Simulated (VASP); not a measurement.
# CaS2 (P4/mmm) in VASP: single point with PBE

Aim: the single point of CaS2 with PBE.

All numbers are computed with VASP 6.6.1; they aren't measurements. Logs are shortened: lines on timing, memory, paths and dates and some standing lists are left out, and cuts for length are marked.

## (1) The cell of the first run

The structure is tetragonal, space group P4/mmm (No. 123). The conventional cell has a = 4.103 Å, b = 4.103 Å, c = 4.018 Å, α = 90.00°, β = 90.00°, γ = 90.00°. Within 3.8 Å of Ca (site symmetry 4/mmm) lie 8 S at 2.87 Å. Within 3.8 Å of S (site symmetry mmm) lie 4 Ca at 2.87 Å and 4 S at 2.90 Å.

## (2) Single point, PBE

The input, INCAR:

```
SYSTEM = CaS2
PREC = Accurate ; ENCUT = 500
EDIFF = 1E-6 ; ISMEAR = 1
SIGMA = 0.1 ; LREAL = .False.
LASPH = .True. ; NELM = 120
ALGO = Normal ; ISIF = 2
LWAVE = .False. ; LCHARG = .False.
GGA = PE ; NBANDS = 18
GGA_COMPAT = .False.
```

The input, KPOINTS:

```
Automatic mesh
0
Gamma
  12 12 12
  0 0 0
```

The input, POSCAR:

```
CaS2
1.0
    4.1033641895      0.0000000000      0.0000000000
    0.0000000000      4.1033641895      0.0000000000
    0.0000000000      0.0000000000      4.0179866195
Ca S
1 2
Direct
    0.0000000000      0.0000000000      0.5000000000
    0.0000000000      0.5000000000      0.0000000000
    0.5000000000      0.0000000000      0.0000000000
```

Potentials or basis: VASP PAW PBE potentials, release 64 (Ca_sv, S).

Started as:

```
> cat potpaw_PBE.64/Ca_sv/POTCAR potpaw_PBE.64/S/POTCAR > POTCAR
> mpirun -np 1 vasp_std > vasp.out
```

OUTCAR:

```text
SYSTEM = CaS2
   PREC = Accurate
   ENCUT = 500
   EDIFF = 1E-6
   ISMEAR = 1
   LREAL = .False.
   LASPH = .True.
   NELM = 120
   ISIF = 2
   GGA = PE

 ion  position               nearest neighbor table
   1  0.000  0.000  0.500-   2 2.87   3 2.87   2 2.87   3 2.87   2 2.87   2 2.87   3 2.87   3 2.87

   2  0.000  0.500  0.000-   1 2.87   1 2.87   1 2.87   1 2.87
   3  0.500  0.000  0.000-   1 2.87   1 2.87   1 2.87   1 2.87

  LATTYP: Found a simple tetragonal cell.
 ALAT       =     4.1033641895
 C/A-ratio  =     0.9791932751

  Lattice vectors:

 A1 = (   4.1033641895,   0.0000000000,   0.0000000000)
 A2 = (   0.0000000000,   4.1033641895,   0.0000000000)
 A3 = (   0.0000000000,   0.0000000000,   4.0179866195)

Analysis of symmetry for initial positions (statically):
=====================================================================
 Subroutine PRICEL returns:
 Original cell was already a primitive cell.

 Routine SETGRP: Setting up the symmetry group for a
 simple tetragonal supercell.

 Subroutine GETGRP returns: Found 16 space group operations
 (whereof 16 operations were pure point group operations)
 out of a pool of 16 trial point group operations.

The static configuration has the point symmetry D_4h.

Analysis of symmetry for dynamics (positions and initial velocities):
=====================================================================
 Subroutine PRICEL returns:
 Original cell was already a primitive cell.

 Routine SETGRP: Setting up the symmetry group for a
 simple tetragonal supercell.

 Subroutine GETGRP returns: Found 16 space group operations
 (whereof 16 operations were pure point group operations)
 out of a pool of 16 trial point group operations.

The dynamic configuration has the point symmetry D_4h.

 Subroutine INISYM returns: Found 16 space group operations
 (whereof 16 operations are pure point group operations),
 and found     1 'primitive' translations

----------------------------------------------------------------------------------------

                                     Primitive cell

  volume of cell :      67.6532

  direct lattice vectors                    reciprocal lattice vectors
     4.103364189  0.000000000  0.000000000     0.243702473  0.000000000  0.000000000
     0.000000000  4.103364189  0.000000000     0.000000000  0.243702473  0.000000000
     0.000000000  0.000000000  4.017986620     0.000000000  0.000000000  0.248880869

  length of vectors
     4.103364189  4.103364189  4.017986620     0.243702473  0.243702473  0.248880869

  position of ions in fractional coordinates (direct lattice)
     0.000000000  0.000000000  0.500000000
     0.000000000  0.500000000  0.000000000
     0.500000000  0.000000000  0.000000000

  ion indices of the primitive-cell ions
   primitive index   ion index
                 1           1
                 2           2
                 3           3

----------------------------------------------------------------------------------------

 KPOINTS: Automatic mesh

Automatic generation of k-mesh.
 Grid dimensions read from file:
 generate k-points for:   12   12   12

 Generating k-lattice:

  Cartesian coordinates                     Fractional coordinates (reciprocal lattice)
     0.020308539  0.000000000  0.000000000     0.083333333  0.000000000  0.000000000
     0.000000000  0.020308539  0.000000000     0.000000000  0.083333333  0.000000000
     0.000000000  0.000000000  0.020740072     0.000000000  0.000000000  0.083333333

  Length of vectors
     0.020308539  0.020308539  0.020740072

  Shift w.r.t. Gamma in fractional coordinates (k-lattice)
     0.000000000  0.000000000  0.000000000

 Subroutine IBZKPT returns following result:
 ===========================================

 Found    196 irreducible k-points:

 Following reciprocal coordinates:
            Coordinates               Weight
  0.000000  0.000000  0.000000      1.000000
  0.083333  0.000000  0.000000      4.000000
  0.166667  0.000000  0.000000      4.000000
  0.250000  0.000000  0.000000      4.000000
  0.333333  0.000000  0.000000      4.000000
  0.416667  0.000000  0.000000      4.000000
[... 16 lines left out ...]
  0.333333  0.333333  0.000000      4.000000
  0.416667  0.333333  0.000000      8.000000
 [... further k-points ...]
   k-points           NKPTS =    196   k-points in BZ     NKDIM =    196   number of bands    NBANDS=     18
   number of dos      NEDOS =    301   number of ions     NIONS =      3
   total plane-waves  NPLWV =  27000
   dimension x,y,z NGX =    30 NGY =   30 NGZ =   30
   dimension x,y,z NGXF=    60 NGYF=   60 NGZF=   60
   ions per type =               1   2
   NGX,Y,Z   is equivalent  to a cutoff of  12.15, 12.15, 12.41 a.u.
   NGXF,Y,Z  is equivalent  to a cutoff of  24.31, 24.31, 24.83 a.u.
 SYSTEM =  CaS2
   PREC   = accura    normal or accurate (medium, high low for compatibility)
   ISTART =      0    job   : 0-new  1-cont  2-samecut
   ICHARG =      2    charge: 1-file 2-atom 10-const
   ISPIN  =      1    spin polarized calculation?
   LNONCOLLINEAR =      F non collinear calculations
   LSORBIT =      F    spin-orbit coupling
   LASPH  =      T    aspherical Exc in radial PAW
   ENCUT  =  500.0 eV  36.75 Ry    6.06 a.u.   7.48  7.48  7.33*2*pi/ulx,y,z
   NELM   =    120;   NELMIN=  2; NELMDL= -5     # of ELM steps
   EDIFF  = 0.1E-05   stopping-criterion for ELM
   LREAL  =      F    real-space projection
   EDIFFG = 0.1E-04   stopping-criterion for IOM
   NSW    =      0    number of steps for IOM
   IBRION =     -1    ionic relax: 0-MD 1-quasi-New 2-CG
   NFREE  =      0    steps in history (QN), initial steepest desc. (CG)
   ISIF   =      2    stress and relaxation
   ISYM   =      2    0-nonsym 1-usesym 2-fastsym
   POTIM  = 0.5000    time-step for ionic-motion
   TEBEG  =    0.0;   TEEND  =   0.0 temperature during run
   PSTRESS=    0.0 pullay stress
   NELECT =      22.0000    total number of electrons
   NUPDOWN=      -1.0000    fix difference up-down
   EMIN   =  10.00;   EMAX   =-10.00  energy-range for DOS
   EFERMI =   0.00;   METHOD = LEGACY
   ISMEAR =     1;   SIGMA  =   0.10  broadening in eV -4-tet -1-fermi 0-gaus
   EFERMI_NEDOS =   21; number of points for ismear=-14 and -15
   IALGO  =     38    algorithm
   IMIX   =      4    mixing-type and parameters
     AMIX     =   0.40;   BMIX     =  1.00
     AMIX_MAG =   1.60;   BMIX_MAG =  1.00
  volume/ion in A,a.u.               =      22.55       152.18
  Fermi-wavevector in a.u.,A,eV,Ry     =   1.125778  2.127412 17.243706  1.267377
  Thomas-Fermi vector in A             =   2.262457
   LORBIT       =      0    0 simple, 1 ext, 2 COOP (PROOUT), +10 PAW based schemes
   GGA     = PE    functional components
   LHFCALC =     F    Hartree Fock is set to
   AEXX    =    0.0000 exact exchange contribution
   IVDW    =     0    specifies the selected vdW correction
   LEPSILON=     F    determine dielectric tensor
   LRPA    =     F    only Hartree local field effects (RPA)
 non-spin polarized calculation
 Methfessel and Paxton  Order N= 1 SIGMA  =   0.10
  energy-cutoff  :      500.00
  volume of cell :       67.65
 maximum number of plane-waves:      1745
 NGX is ok and might be reduce to    30

 number of electron      21.9999999 magnetization

 Free energy of the ion-electron system (eV)
  ---------------------------------------------------
  ext. energy  EPLUGINS =         0.00000000
  ---------------------------------------------------
  free energy    TOTEN  =       -13.21825499 eV

  energy without entropy =      -13.21821021  energy(sigma->0) =      -13.21824006

 E-fermi :   3.9607     XC(G=0):  -9.2771

 val. band max:        3.9503472494   @ k =   0.3333   0.0833   0.5000
 cond. band min:       3.9641648824   @ k =   0.5000   0.2500   0.1667
 fundamental gap:      0.0138176330
 Fermi energy:         3.9606905234

 k-point     1 :       0.0000    0.0000    0.0000
  band No.  band energies     occupation
      1     -36.3962      2.00000
      2     -17.4304      2.00000
      3     -17.4304      2.00000
      4     -17.4044      2.00000
      5      -9.8667      2.00000
      6      -6.7497      2.00000
[... 10 lines left out ...]
     17       7.8137      0.00000
     18       8.3746      0.00000

 k-point     2 :       0.0833    0.0000    0.0000
  band No.  band energies     occupation
      1     -36.3960      2.00000
      2     -17.4359      2.00000
      3     -17.4301      2.00000
      4     -17.4038      2.00000
      5      -9.8220      2.00000
      6      -6.8140      2.00000
[... 10 lines left out ...]
     17       7.9765      0.00000
     18       8.4863      0.00000

 k-point     3 :       0.1667    0.0000    0.0000
  band No.  band energies     occupation
      1     -36.3954      2.00000
      2     -17.4507      2.00000
      3     -17.4292      2.00000
      4     -17.4021      2.00000
      5      -9.6901      2.00000
      6      -6.9997      2.00000
[... 10 lines left out ...]
     17       8.4329      0.00000
     18       8.7124      0.00000

 k-point     4 :       0.2500    0.0000    0.0000
  band No.  band energies     occupation
      1     -36.3946      2.00000
      2     -17.4708      2.00000
      3     -17.4281      2.00000
      4     -17.3997      2.00000
      5      -9.4772      2.00000
      6      -7.2862      2.00000
[... 375 lines left out ...]
      4     -17.3904      2.00000
      5      -8.3462      2.00000
      6      -8.2227      2.00000
[... 10 lines left out ...]
     17       9.5975      0.00000
     18      10.6718      0.00000

 k-point    23 :       0.3333    0.3333    0.0000
  band No.  band energies     occupation
      1     -36.3916      2.00000
      2     -17.4867      2.00000
      3     -17.4853      2.00000
      4     -17.3904      2.00000
      5      -8.6676      2.00000
      6      -7.8270      2.00000
[... 10 lines left out ...]
     17      10.0607      0.00000
     18      10.2477      0.00000

 k-point    24 :       0.4167    0.3333    0.0000
  band No.  band energies     occupation
      1     -36.3911      2.00000
      2     -17.5002      2.00000
      3     -17.4848      2.00000
      4     -17.3887      2.00000
      5      -8.4305      2.00000
      6      -7.9831      2.00000
[... 10 lines left out ...]
     17      10.1990      0.00000
     18      10.4438      0.00000

 [... further k-points ...]

------------------------ aborting loop because EDIFF is reached ----------------------------------------

  FORCE on cell =-STRESS in cart. coord.  units (eV):
  Direction    XX          YY          ZZ          XY          YZ          ZX
  --------------------------------------------------------------------------------------
  -------------------------------------------------------------------------------------
  Total        0.0199304      0.0199304      0.0727394      0.0000000      0.0000000      0.0000000
  in kB        0.4719945      0.4719945      1.7226299      0.0000000      0.0000000      0.0000000
  external PRESSURE =       0.8888730 kB  Pullay stress =       0.0000000 kB

 VOLUME and BASIS-vectors are now :
 -----------------------------------------------------------------------------
  energy-cutoff  :      500.00
  volume of cell :       67.65
      direct lattice vectors                 reciprocal lattice vectors
     4.103364189  0.000000000  0.000000000     0.243702473  0.000000000  0.000000000
     0.000000000  4.103364189  0.000000000     0.000000000  0.243702473  0.000000000
     0.000000000  0.000000000  4.017986620     0.000000000  0.000000000  0.248880869

 POSITION                                       TOTAL-FORCE (eV/Angst)
 -----------------------------------------------------------------------------------
      0.00000      0.00000      2.00899         0.000000      0.000000      0.000000
      0.00000      2.05168      0.00000         0.000000      0.000000      0.000000
      2.05168      0.00000      0.00000         0.000000      0.000000      0.000000
 -----------------------------------------------------------------------------------
    total drift:                                0.000000      0.000000      0.000000

  FREE ENERGIE OF THE ION-ELECTRON SYSTEM (eV)
  ---------------------------------------------------
  free  energy   TOTEN  =       -13.2182549881 eV

  energy  without entropy=      -13.2182102054  energy(sigma->0) =      -13.21824006
```

Run time: 2.6 min. Hardware: 1 thread of Intel Xeon 8481C, shared host; peak memory 0.33 GiB.

What came out:

| Item | Value |
| --- | --- |
| Free energy | -13.2183 eV |
| Pressure | 0.1 GPa |
| Band gap on the k mesh | zero (bands 11 and 12 overlap by 3.45 eV) |
